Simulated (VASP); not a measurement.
A run of VASP 6.6.1:

INCAR

```
SYSTEM = Mg3Co2C
PREC = Accurate
ENCUT = 600
EDIFF = 1E-6
ISMEAR = 0
SIGMA = 0.1
LREAL = .False.
LASPH = .True.
NELM = 80
ALGO = Fast
ISIF = 3
LWAVE = .False.
LCHARG = .False.
GGA = PE
IBRION = 2
NSW = 100
EDIFFG = -0.01
```

The input KPOINTS:

```
Automatic mesh
0
Gamma
  8 8 4
  0 0 0
```

File POSCAR:

```
Mg3Co2C
1.0
    3.5982145016      0.0000000000      0.0000000000
    0.0000000000      3.5982145016      0.0000000000
    0.0000000000      0.0000000000      9.8056641538
Mg Co C
3 2 1
Direct
    0.5000000000      0.5000000000      0.8043755891
    0.5000000000      0.5000000000      0.1956244109
    0.5000000000      0.5000000000      0.5000000000
    0.0000000000      0.5000000000      0.0000000000
    0.5000000000      0.0000000000      0.0000000000
    0.0000000000      0.0000000000      0.0000000000
```

Potentials or basis: VASP PAW PBE potentials, release 64 (Mg, Co, C).

Launch:

```sh
$ cat potpaw_PBE.64/Mg/POTCAR potpaw_PBE.64/Co/POTCAR potpaw_PBE.64/C/POTCAR > POTCAR
$ mpirun -np 1 vasp_std > vasp.out
```

Hardware: 1 thread of Oxide Virtual Turin-like Processor, on a shared host.

Question: How long does it take, and how much memory?

Answer: It took 20 min on 1 thread of Oxide Virtual Turin-like Processor (shared host), peak memory 0.33 GiB. Counts: scf iterations 85, k points 45, ion steps 10.
